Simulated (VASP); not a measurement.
Set up this calculation in VASP 6.6.1, as the native input.

| Item | Value |
| --- | --- |
| Task | single point |
| Functional | PBE |
| Potentials or basis | VASP PAW PBE potentials, release 64 (Cu) |
| Cutoff | 520 eV |
| k mesh | 14 × 14 × 1 |
| Occupations | fermi-dirac, width 0.1 eV |
| Spin | no spin polarisation |
| Dipole correction | yes |
| Further INCAR settings | ALGO = Normal; EDIFF = 1e-06; NBANDS = 30 |

The structure of Cu lies in POSCAR:

```
Cu
1.0
    2.5665139637      0.0000000000      0.0000000000
    0.0000000000      2.5665139637      0.0000000000
    0.0000000000      0.0000000000     21.4444000000
Cu
4
Direct
    0.2500000000      0.2500000000      0.3750743292
    0.7500000000      0.7500000000      0.4572841423
    0.2500000000      0.2500000000      0.5427157821
    0.7500000000      0.7500000000      0.6249257460
```

The input as run:

INCAR

```
  PREC = Accurate
  ENCUT = 520
  EDIFF = 1E-6
  ISMEAR = -1
  SIGMA = 0.1
  LREAL = False
  LASPH = True
  NELM = 100
  ALGO = Normal
  ISIF = 2
  LWAVE = False
  LCHARG = False
  LDIPOL = True
  IDIPOL = 3
  DIPOL = 0.5 0.5 0.500
  GGA = PE
  NBANDS = 30
```

KPOINTS

```
regular mesh
0
Gamma
  14 14 1
```

Potentials or basis: VASP PAW PBE potentials, release 64 (Cu).

The run is started by

```sh
$ cat potpaw_PBE.64/Cu/POTCAR > POTCAR
$ mpirun -np 1 vasp_std > vasp.out
```

It gave:

```yaml
Largest_force: 0.030 eV/Å
Band_gap_on_the_k_mesh: zero (bands 22 and 23 overlap by 4.42 eV)
```

It took 2.9 min on 1 thread of Intel(R) Xeon(R) Platinum 8488C (Sapphire Rapids) (shared host), peak memory 0.29 GiB.
